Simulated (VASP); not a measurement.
# Mg2O3 (R-3c) in VASP: further runs

Aim: see how the results for Mg2O3 move with the level of theory and the settings. Levels: PBE, PBE+D3(BJ). Tasks: single point.

All numbers are computed with VASP 6.6.1; they aren't measurements. Logs are shortened: lines on timing, memory, paths and dates and some standing lists are left out, and cuts for length are marked.

### Step 1. The cell of the first run

It takes space group R-3c (No. 167, trigonal). Conventional cell: a = 4.829 Å, b = 4.829 Å, c = 13.183 Å, α = 90.00°, β = 90.00°, γ = 120.00°. Within 2.5 Å of Mg (site symmetry 3) lie 6 O at 1.88 to 2.00 Å. O (site symmetry 2) has 4 Mg at 1.88 to 2.00 Å and 12 O at 2.57 to 2.91 Å within 3.0 Å.

### Step 2. Single point, PBE

File INCAR:

```
SYSTEM = Mg2O3
  PREC = Accurate
  ENCUT = 600
  EDIFF = 1E-6
  ISMEAR = -1
  SIGMA = 0.1
  LREAL = .FALSE.
  LASPH = .TRUE.
  NELM = 120
  ALGO = Normal
  ISIF = 2
  LWAVE = .FALSE.
  LCHARG = .FALSE.
  GGA = PE
  NBANDS = 33
  GGA_COMPAT = .FALSE.
```

File KPOINTS:

```
regular mesh
0
G
  5 5 5
  0 0 0
```

File POSCAR:

```
Mg2O3
1.0
    4.8292700000      0.0000000000      0.0000000000
   -2.4146350000      1.3940920000      4.3944480000
    2.4146350000     -4.1822770000      0.0000000000
Mg O
4 6
Direct
    0.3521600000      0.0564800000      0.3521600000
    0.1478400000      0.4435200000      0.1478400000
    0.6478400000      0.9435200000      0.6478400000
    0.8521600000      0.5564800000      0.8521600000
    0.5566800000      0.7500000000      0.2500000000
    0.2500000000      0.7500000000      0.9433200000
    0.9433200000      0.7500000000      0.5566800000
    0.4433200000      0.2500000000      0.7500000000
    0.7500000000      0.2500000000      0.0566800000
    0.0566800000      0.2500000000      0.4433200000
```

Potentials or basis: VASP PAW PBE potentials, release 64 (Mg, O).

Launch:

```bash
> cat potpaw_PBE.64/Mg/POTCAR potpaw_PBE.64/O/POTCAR > POTCAR
> mpirun -np 1 vasp_std > vasp.out
```

OUTCAR:

```text
SYSTEM = Mg2O3
   PREC = Accurate
   ENCUT = 600
   EDIFF = 1E-6
   ISMEAR = -1
   LREAL = .FALSE.
   LASPH = .TRUE.
   NELM = 120
   ISIF = 2
   GGA = PE

 ion  position               nearest neighbor table
   1  0.352  0.056  0.352-  10 1.88   8 1.88   9 1.88   5 2.00   7 2.00   6 2.00   2 2.69   3 2.83
                             3 2.83   3 2.83   2 3.27   2 3.27   2 3.27   4 3.55   4 3.55   4 3.55
   2  0.148  0.444  0.148-   9 1.88   8 1.88  10 1.88   5 2.00   6 2.00   7 2.00   1 2.69   4 2.83
                             4 2.83   4 2.83   1 3.27   1 3.27   1 3.27   3 3.55   3 3.55   3 3.55
   3  0.648  0.944  0.648-   7 1.88   5 1.88   6 1.88   8 2.00  10 2.00   9 2.00   4 2.69   1 2.83
                             1 2.83   1 2.83   4 3.27   4 3.27   4 3.27   2 3.55   2 3.55   2 3.55
   4  0.852  0.556  0.852-   6 1.88   5 1.88   7 1.88   8 2.00   9 2.00  10 2.00   3 2.69   2 2.83
                             2 2.83   2 2.83   3 3.27   3 3.27   3 3.27   1 3.55   1 3.55   1 3.55
   5  0.557  0.750  0.250-   4 1.88   3 1.88   2 2.00   1 2.00
   6  0.250  0.750  0.943-   4 1.88   3 1.88   2 2.00   1 2.00
   7  0.943  0.750  0.557-   3 1.88   4 1.88   1 2.00   2 2.00
   8  0.443  0.250  0.750-   2 1.88   1 1.88   4 2.00   3 2.00
   9  0.750  0.250  0.057-   2 1.88   1 1.88   4 2.00   3 2.00
  10  0.057  0.250  0.443-   1 1.88   2 1.88   3 2.00   4 2.00

  LATTYP: Found a trigonal (rhomboedric) cell.
 ALAT       =     5.2043374134
 COS(alpha) =     0.5694704828

  Lattice vectors:

 A1 = (  -2.4146350000,  -1.3940920000,  -4.3944480000)
 A2 = (   0.0000000000,   2.7881850000,  -4.3944480000)
 A3 = (   2.4146350000,  -1.3940920000,  -4.3944480000)

Analysis of symmetry for initial positions (statically):
=====================================================================
 Subroutine PRICEL returns:
 Original cell was already a primitive cell.

 Routine SETGRP: Setting up the symmetry group for a
 trigonal (rhombohedral) supercell.

 Subroutine GETGRP returns: Found 12 space group operations
 (whereof  6 operations were pure point group operations)
 out of a pool of 12 trial point group operations.

The static configuration has the point symmetry S_6 .
 The point group associated with its full space group is D_3d.

Analysis of symmetry for dynamics (positions and initial velocities):
=====================================================================
 Subroutine PRICEL returns:
 Original cell was already a primitive cell.

 Routine SETGRP: Setting up the symmetry group for a
 trigonal (rhombohedral) supercell.

 Subroutine GETGRP returns: Found 12 space group operations
 (whereof  6 operations were pure point group operations)
 out of a pool of 12 trial point group operations.

The dynamic configuration has the point symmetry S_6 .
 The point group associated with its full space group is D_3d.

 Subroutine INISYM returns: Found 12 space group operations
 (whereof  6 operations are pure point group operations),
 and found     1 'primitive' translations

----------------------------------------------------------------------------------------

                                     Primitive cell

  volume of cell :      88.7562

  direct lattice vectors                    reciprocal lattice vectors
     4.829270000  0.000000000  0.000000000     0.207070634  0.119552100  0.075853298
    -2.414635000  1.394092000  4.394448000     0.000000000  0.000000000  0.227559866
     2.414635000 -4.182277000  0.000000000     0.000000000 -0.239104201  0.075853271

  length of vectors
     4.829270000  5.204337413  4.829275628     0.250847912  0.227559866  0.250847638

  position of ions in fractional coordinates (direct lattice)
     0.352160000  0.056480000  0.352160000
     0.147840000  0.443520000  0.147840000
     0.647840000  0.943520000  0.647840000
     0.852160000  0.556480000  0.852160000
     0.556680000  0.750000000  0.250000000
     0.250000000  0.750000000  0.943320000
     0.943320000  0.750000000  0.556680000
     0.443320000  0.250000000  0.750000000
     0.750000000  0.250000000  0.056680000
     0.056680000  0.250000000  0.443320000

  ion indices of the primitive-cell ions
   primitive index   ion index
                 1           1
                 2           2
                 3           3
                 4           4
                 5           5
                 6           6
                 7           7
                 8           8
                 9           9
                10          10

----------------------------------------------------------------------------------------

 KPOINTS: regular mesh

Automatic generation of k-mesh.
 Grid dimensions read from file:
 generate k-points for:    5    5    5

 Generating k-lattice:

  Cartesian coordinates                     Fractional coordinates (reciprocal lattice)
     0.041414127  0.023910420  0.015170660     0.200000000 -0.000000000  0.000000000
     0.000000000  0.000000000  0.045511973     0.000000000  0.200000000  0.000000000
     0.000000000 -0.047820840  0.015170654     0.000000000  0.000000000  0.200000000

  Length of vectors
     0.050169582  0.045511973  0.050169528

  Shift w.r.t. Gamma in fractional coordinates (k-lattice)
     0.000000000  0.000000000  0.000000000

 Subroutine IBZKPT returns following result:
 ===========================================

 Found     19 irreducible k-points:

 Following reciprocal coordinates:
            Coordinates               Weight
  0.000000  0.000000  0.000000      1.000000
  0.200000 -0.000000  0.000000      6.000000
  0.400000 -0.000000  0.000000      6.000000
  0.000000  0.200000  0.000000      2.000000
  0.200000  0.200000  0.000000      6.000000
  0.400000  0.200000  0.000000      6.000000
[... 11 lines left out ...]
 -0.400000  0.200000  0.200000     12.000000
 -0.400000  0.400000  0.200000      6.000000
   k-points           NKPTS =     19   k-points in BZ     NKDIM =     19   number of bands    NBANDS=     33
   number of dos      NEDOS =    301   number of ions     NIONS =     10
   total plane-waves  NPLWV =  67200
   dimension x,y,z NGX =    40 NGY =   42 NGZ =   40
   dimension x,y,z NGXF=    80 NGYF=   84 NGZF=   80
   ions per type =               4   6
   NGX,Y,Z   is equivalent  to a cutoff of  13.77, 13.42, 13.77 a.u.
   NGXF,Y,Z  is equivalent  to a cutoff of  27.54, 26.83, 27.54 a.u.
 SYSTEM =  Mg2O3
   PREC   = accura    normal or accurate (medium, high low for compatibility)
   ISTART =      0    job   : 0-new  1-cont  2-samecut
   ICHARG =      2    charge: 1-file 2-atom 10-const
   ISPIN  =      1    spin polarized calculation?
   LNONCOLLINEAR =      F non collinear calculations
   LSORBIT =      F    spin-orbit coupling
   LASPH  =      T    aspherical Exc in radial PAW
   ENCUT  =  600.0 eV  44.10 Ry    6.64 a.u.   9.65 10.39  9.65*2*pi/ulx,y,z
   NELM   =    120;   NELMIN=  2; NELMDL= -5     # of ELM steps
   EDIFF  = 0.1E-05   stopping-criterion for ELM
   LREAL  =      F    real-space projection
   EDIFFG = 0.1E-04   stopping-criterion for IOM
   NSW    =      0    number of steps for IOM
   IBRION =     -1    ionic relax: 0-MD 1-quasi-New 2-CG
   NFREE  =      0    steps in history (QN), initial steepest desc. (CG)
   ISIF   =      2    stress and relaxation
   ISYM   =      2    0-nonsym 1-usesym 2-fastsym
   POTIM  = 0.5000    time-step for ionic-motion
   TEBEG  =    0.0;   TEEND  =   0.0 temperature during run
   PSTRESS=    0.0 pullay stress
   NELECT =      44.0000    total number of electrons
   NUPDOWN=      -1.0000    fix difference up-down
   EMIN   =  10.00;   EMAX   =-10.00  energy-range for DOS
   EFERMI =   0.00;   METHOD = LEGACY
   ISMEAR =    -1;   SIGMA  =   0.10  broadening in eV -4-tet -1-fermi 0-gaus
   EFERMI_NEDOS =   21; number of points for ismear=-14 and -15
   IALGO  =     38    algorithm
   IMIX   =      4    mixing-type and parameters
     AMIX     =   0.40;   BMIX     =  1.00
     AMIX_MAG =   1.60;   BMIX_MAG =  1.00
  volume/ion in A,a.u.               =       8.88        59.90
  Fermi-wavevector in a.u.,A,eV,Ry     =   1.295665  2.448453 22.840764  1.678749
  Thomas-Fermi vector in A             =   2.427171
   LORBIT       =      0    0 simple, 1 ext, 2 COOP (PROOUT), +10 PAW based schemes
   GGA     = PE    functional components
   LHFCALC =     F    Hartree Fock is set to
   AEXX    =    0.0000 exact exchange contribution
   IVDW    =     0    specifies the selected vdW correction
   LEPSILON=     F    determine dielectric tensor
   LRPA    =     F    only Hartree local field effects (RPA)
 non-spin polarized calculation
  energy-cutoff  :      600.00
  volume of cell :       88.76
 maximum number of plane-waves:      2982
   NGX = 19   NGY = 21   NGZ = 19

 number of electron      43.9999997 magnetization

 Free energy of the ion-electron system (eV)
  ---------------------------------------------------
  ext. energy  EPLUGINS =         0.00000000
  ---------------------------------------------------
  free energy    TOTEN  =       -50.13052284 eV

  energy without entropy =      -49.76847065  energy(sigma->0) =      -49.94949675

 E-fermi :   2.1544     XC(G=0): -11.1514

 val. band max:        2.1512564224   @ k =   0.4000   0.2000   0.0000
 cond. band min:       2.1917913984   @ k =   0.4000   0.2000   0.2000
 fundamental gap:      0.0405349761
 Fermi energy:         2.1544161794

 k-point     1 :       0.0000    0.0000    0.0000
  band No.  band energies     occupation
      1     -15.6668      2.00000
      2     -13.8682      2.00000
      3     -13.6544      2.00000
      4     -13.6544      2.00000
      5     -13.5331      2.00000
      6     -13.5331      2.00000
[... 25 lines left out ...]
     32      17.0533      0.00000
     33      18.2960      0.00000
[... 617 lines left out ...]
      3     -14.1885      2.00000
      4     -13.8688      2.00000
      5     -13.7452      2.00000
      6     -13.4684      2.00000
[... 25 lines left out ...]
     32      17.0622      0.00000
     33      17.7838      0.00000

------------------------ aborting loop because EDIFF is reached ----------------------------------------

  FORCE on cell =-STRESS in cart. coord.  units (eV):
  Direction    XX          YY          ZZ          XY          YZ          ZX
  --------------------------------------------------------------------------------------
  -------------------------------------------------------------------------------------
  Total       22.9103472     22.9104184     19.6057463      0.0000000     -0.0000015     -0.0000000
  in kB      413.5648723    413.5661575    353.9120506      0.0000000     -0.0000268     -0.0000000
  external PRESSURE =     393.6810268 kB  Pullay stress =       0.0000000 kB

 VOLUME and BASIS-vectors are now :
 -----------------------------------------------------------------------------
  energy-cutoff  :      600.00
  volume of cell :       88.76
      direct lattice vectors                 reciprocal lattice vectors
     4.829270000  0.000000000  0.000000000     0.207070634  0.119552100  0.075853298
    -2.414635000  1.394092000  4.394448000     0.000000000  0.000000000  0.227559866
     2.414635000 -4.182277000  0.000000000     0.000000000 -0.239104201  0.075853271

 POSITION                                       TOTAL-FORCE (eV/Angst)
 -----------------------------------------------------------------------------------
      2.41463     -1.39409      0.24820         0.000000      0.000000     -0.369967
      0.00000     -0.00000      1.94903        -0.000000     -0.000000      0.369967
      2.41464     -1.39409      4.14625        -0.000000     -0.000000      0.369967
      4.82927     -2.78818      2.44542         0.000000      0.000000     -0.369967
      1.48104     -0.00000      3.29584        -0.127436     -0.000000      0.000000
      1.67411     -2.89966      3.29584         0.063718     -0.110363      0.000000
      4.08875     -1.28262      3.29584         0.063718      0.110363      0.000000
      3.34823     -2.78818      1.09861         0.127436     -0.000000      0.000000
      3.15516      0.11147      1.09861        -0.063718      0.110363      0.000000
      0.74052     -1.50556      1.09861        -0.063718     -0.110363      0.000000
 -----------------------------------------------------------------------------------
    total drift:                                0.000000     -0.000000     -0.000000

  FREE ENERGIE OF THE ION-ELECTRON SYSTEM (eV)
  ---------------------------------------------------
  free  energy   TOTEN  =       -50.1305228440 eV

  energy  without entropy=      -49.7684706543  energy(sigma->0) =      -49.94949675
```

Wall time 98 s (1 thread of Intel Xeon 8481C, shared host); peak memory 0.27 GiB.

What came out:

- Free energy: -50.1305 eV
- Pressure: 39.4 GPa
- Largest force: 0.370 eV/Å
- Band gap on the k mesh: zero (bands 22 and 23 overlap by 0.60 eV)

Forces on the atoms (eV/Å):
```
Mg   0.000  0.000 -0.370
Mg   0.000  0.000  0.370
Mg   0.000  0.000  0.370
Mg   0.000  0.000 -0.370
O   -0.127  0.000  0.000
O    0.064 -0.110  0.000
O    0.064  0.110  0.000
O    0.127  0.000  0.000
O   -0.064  0.110  0.000
O   -0.064 -0.110  0.000
```

Stress tensor (GPa, compression positive):
```
41.36  0.00  0.00
 0.00 41.36  0.00
 0.00  0.00 35.39
```

Levels at points of the mesh, in eV from the Fermi level:
```
           k point  band 20  band 21  band 22  band 23  band 24  band 25
(0.00, 0.00, 0.00)    -0.08    -0.08     0.48     0.48     0.56     8.47
```

Caveat: the stress differs along the axes, from 35 to 41 GPa; semilocal functionals underestimate gaps, and a narrow one can read as zero.

### Step 3. Single point, PBE+D3(BJ)

File INCAR:

```
SYSTEM = Mg2O3
ALGO = Normal
EDIFF = 1E-6
ENCUT = 600
GGA = PE
GGA_COMPAT = .FALSE.
ISIF = 2
ISMEAR = -1
IVDW = 12
LASPH = .TRUE.
LCHARG = .FALSE.
LREAL = .FALSE.
LWAVE = .FALSE.
NBANDS = 33
NELM = 120
PREC = Accurate
SIGMA = 0.1
```

File KPOINTS:

```
k-points
0
G
  5 5 5
  0 0 0
```

POSCAR is that of step 2.

Potentials or basis: VASP PAW PBE potentials, release 64 (Mg, O).

Launch:

```bash
> cat potpaw_PBE.64/Mg/POTCAR potpaw_PBE.64/O/POTCAR > POTCAR
> mpirun -np 1 vasp_std > vasp.out
```

OUTCAR:

```text
SYSTEM = Mg2O3
   EDIFF = 1E-6
   ENCUT = 600
   GGA = PE
   ISIF = 2
   ISMEAR = -1
   IVDW = 12
   LASPH = .TRUE.
   LREAL = .FALSE.
   NELM = 120
   PREC = Accurate
 IVDW          = 12

 ion  position               nearest neighbor table
   1  0.352  0.056  0.352-  10 1.88   8 1.88   9 1.88   5 2.00   7 2.00   6 2.00   2 2.69   3 2.83
                             3 2.83   3 2.83   2 3.27   2 3.27   2 3.27   4 3.55   4 3.55   4 3.55
   2  0.148  0.444  0.148-   9 1.88   8 1.88  10 1.88   5 2.00   6 2.00   7 2.00   1 2.69   4 2.83
[... 908 lines left out ...]
  Total      20.38346    20.38352    17.09516    -0.00000    -0.00000    -0.00000
  in kB     367.95092   367.95206   308.59225    -0.00000    -0.00002    -0.00000
  external pressure =      348.17 kB  Pullay stress =        0.00 kB

 VOLUME and BASIS-vectors are now :
 -----------------------------------------------------------------------------
  energy-cutoff  :      600.00
  volume of cell :       88.76
      direct lattice vectors                 reciprocal lattice vectors
     4.829270000  0.000000000  0.000000000     0.207070634  0.119552100  0.075853298
    -2.414635000  1.394092000  4.394448000     0.000000000  0.000000000  0.227559866
     2.414635000 -4.182277000  0.000000000     0.000000000 -0.239104201  0.075853271

 POSITION                                       TOTAL-FORCE (eV/Angst)
 -----------------------------------------------------------------------------------
      2.41463     -1.39409      0.24820        -0.000000      0.000000     -0.368714
      0.00000     -0.00000      1.94903        -0.000000     -0.000000      0.368714
      2.41464     -1.39409      4.14625        -0.000000     -0.000000      0.368714
      4.82927     -2.78818      2.44542         0.000000      0.000000     -0.368714
      1.48104     -0.00000      3.29584        -0.121478      0.000000     -0.000000
      1.67411     -2.89966      3.29584         0.060739     -0.105203      0.000000
      4.08875     -1.28262      3.29584         0.060739      0.105203      0.000000
      3.34823     -2.78818      1.09861         0.121478      0.000000      0.000000
      3.15516      0.11147      1.09861        -0.060739      0.105203     -0.000000
      0.74052     -1.50556      1.09861        -0.060739     -0.105203      0.000000
 -----------------------------------------------------------------------------------
    total drift:                                0.000000     -0.000000     -0.000000

  FREE ENERGIE OF THE ION-ELECTRON SYSTEM (eV)
  ---------------------------------------------------
  free  energy   TOTEN  =       -52.6026973373 eV

  energy  without entropy=      -52.2406451476  energy(sigma->0) =      -52.42167124
```

OSZICAR:

```text
N       E                     dE             d eps       ncg     rms          rms(c)
DAV:   1     0.253331844825E+03    0.25333E+03   -0.25253E+04  1254   0.140E+03
DAV:   2    -0.412483362843E+02   -0.29458E+03   -0.28942E+03  1652   0.299E+02
DAV:   3    -0.545974441809E+02   -0.13349E+02   -0.13141E+02  1586   0.618E+01
DAV:   4    -0.546924566189E+02   -0.95012E-01   -0.94963E-01  1508   0.598E+00
DAV:   5    -0.546930411846E+02   -0.58457E-03   -0.58448E-03  1572   0.471E-01    0.130E+01
DAV:   6    -0.501860654204E+02    0.45070E+01   -0.13180E+01  1531   0.196E+01    0.370E+00
DAV:   7    -0.501129827722E+02    0.73083E-01   -0.59764E-01  1531   0.395E+00    0.225E+00
DAV:   8    -0.501307445522E+02   -0.17762E-01   -0.74539E-02  1427   0.200E+00    0.388E-01
DAV:   9    -0.501312494488E+02   -0.50490E-03   -0.24706E-02  1596   0.832E-01    0.248E-01
DAV:  10    -0.501304404700E+02    0.80898E-03   -0.37831E-03  1467   0.352E-01    0.320E-02
DAV:  11    -0.501305218710E+02   -0.81401E-04   -0.16329E-04  1348   0.804E-02    0.193E-02
DAV:  12    -0.501305224448E+02   -0.57379E-06   -0.18619E-05  1571   0.247E-02    0.312E-03
DAV:  13    -0.501305228440E+02   -0.39922E-06   -0.47269E-07   964   0.403E-03
   1 F= -.52602697E+02 E0= -.52421671E+02  d E =-.362052E+00
```

It took 86 s on 1 thread of Intel Xeon (Emerald Rapids), shared host; peak memory 0.27 GiB.

What came out:

```yaml
Free_energy: -52.6027 eV
Pressure: 34.8 GPa
Largest_force: 0.369 eV/Å
Band_gap_on_the_k_mesh: zero (bands 22 and 23 overlap by 0.60 eV)
Dispersion_energy_per_atom: -0.247 eV
```

Forces in eV/Å, atoms in the order of the input:
```
Mg   0.000  0.000 -0.369
Mg   0.000  0.000  0.369
Mg   0.000  0.000  0.369
Mg   0.000  0.000 -0.369
O   -0.121  0.000  0.000
O    0.061 -0.105  0.000
O    0.061  0.105  0.000
O    0.121  0.000  0.000
O   -0.061  0.105  0.000
O   -0.061 -0.105  0.000
```

Levels at points of the mesh, in eV from the Fermi level:
```csv
k point,band 18,band 19,band 20,band 21,band 22,band 23,band 24,band 25,band 26,band 27
"(0.00, 0.00, 0.00)",-0.45,-0.45,-0.08,-0.08,0.48,0.48,0.56,8.47,11.90,13.30
```

Caveat: the stress differs along the axes, from 31 to 37 GPa; semilocal functionals underestimate gaps, and a narrow one can read as zero.

The gap in the log of VASP goes by the Fermi energy; the results here count the filled bands.